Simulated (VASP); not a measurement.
Here is a VASP 6.6.1 calculation.

Contents of INCAR:

```
PREC = Accurate
ENCUT = 520
EDIFF = 1E-7
ISMEAR = 0
SIGMA = 0.05
LREAL = False
LASPH = True
NELM = 100
ALGO = Normal
ISIF = 2
LWAVE = False
LCHARG = False
NBANDS = 26
```

File KPOINTS:

```
regular mesh
0
Gamma
  9 9 9
```

File POSCAR:

```
GaP
1.0
    1.9303997656      1.1145168243      6.4105215355
   -1.9303997656      1.1145168243      6.4105215355
    0.0000000000     -2.2290336487      6.4105215355
Ga P
2 2
Direct
    0.4359784395      0.4359784395      0.4359784395
    0.5640215605      0.5640215605      0.5640215605
    0.0580350955      0.0580350955      0.0580350955
    0.9419649045      0.9419649045      0.9419649045
```

Potentials or basis: VASP PAW LDA potentials, release 64 (Ga_d, P).

The run is started by

```console
$ cat potpaw_LDA.64/Ga_d/POTCAR potpaw_LDA.64/P/POTCAR > POTCAR
$ mpirun -np 1 vasp_std > vasp.out
```

**Question.** Estimate the largest force.

**Answer.** 0.133 eV/Å.

**Question.** What does it give for the pressure?

**Answer.** -3.9 GPa.

**Question.** What does it give for the band gap on the k mesh?

**Answer.** 0.79 eV (least direct gap 1.07 eV).

Stress tensor (GPa, compression positive):
```
-3.63  0.00  0.00
 0.00 -3.63  0.00
 0.00  0.00 -4.32
```

Caveat: the cell stands under tension; semilocal functionals underestimate gaps, and a narrow one can read as zero. A k mesh can miss the band edges.

Cost: the LDA single point behind this (4 atoms in its input) took 5.1 min (wall time) on one MPI rank of Intel Xeon Platinum 8259CL (Skylake/Cascade Lake). The host was shared with other jobs.
